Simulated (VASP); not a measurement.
Write the native input for VASP 6.6.1 that does the following.

```yaml
Task: single point
Functional: PBE
Potentials_or_basis: VASP PAW PBE potentials, release 64 (Li_sv, Cu_sv_GW)
Cutoff: 880 eV
k_mesh: 20 × 20 × 16
Occupations: gaussian, width 0.1 eV
Spin: no spin polarisation
Dipole_correction: no
Further_INCAR_settings: ALGO = Normal; EDIFF = 1e-06; NBANDS = 18
```

The structure of LiCu lies in POSCAR:

```
LiCu
1.0
    2.5364557035      0.0000000000      0.0000000000
    0.0000000000      2.5364557035      0.0000000000
    0.0000000000      0.0000000000      3.7690665032
Li Cu
1 1
Direct
    0.5000000000      0.5000000000      0.5000000000
    0.0000000000      0.0000000000      0.0000000000
```

One way to write it, as run:

INCAR

```
PREC = Accurate ; ENCUT = 880
EDIFF = 1E-6 ; ISMEAR = 0
SIGMA = 0.1 ; LREAL = F
LASPH = T ; NELM = 120
ALGO = Normal ; ISIF = 2
LWAVE = F ; LCHARG = T
GGA = PE ; LELF = T
LVHAR = T ; NBANDS = 18
GGA_COMPAT = F
```

KPOINTS

```
Automatic mesh
0
Gamma
  20 20 16
```

Potentials or basis: VASP PAW PBE potentials, release 64 (Li_sv, Cu_sv_GW).

Run with:

```console
$ cat potpaw_PBE.64/Li_sv/POTCAR potpaw_PBE.64/Cu_sv_GW/POTCAR > POTCAR
$ mpirun -np 1 vasp_std > vasp.out
```

Results of the run:

| Quantity | Value |
| --- | --- |
| Pressure | 3.4 GPa |
| Band gap on the k mesh | zero (bands 11 and 12 overlap by 6.88 eV) |

Caveat: the cell stands under pressure.

It took 5.7 min on 1 thread of Intel(R) Xeon(R) Platinum 8488C (Sapphire Rapids) (shared host), peak memory 0.74 GiB.
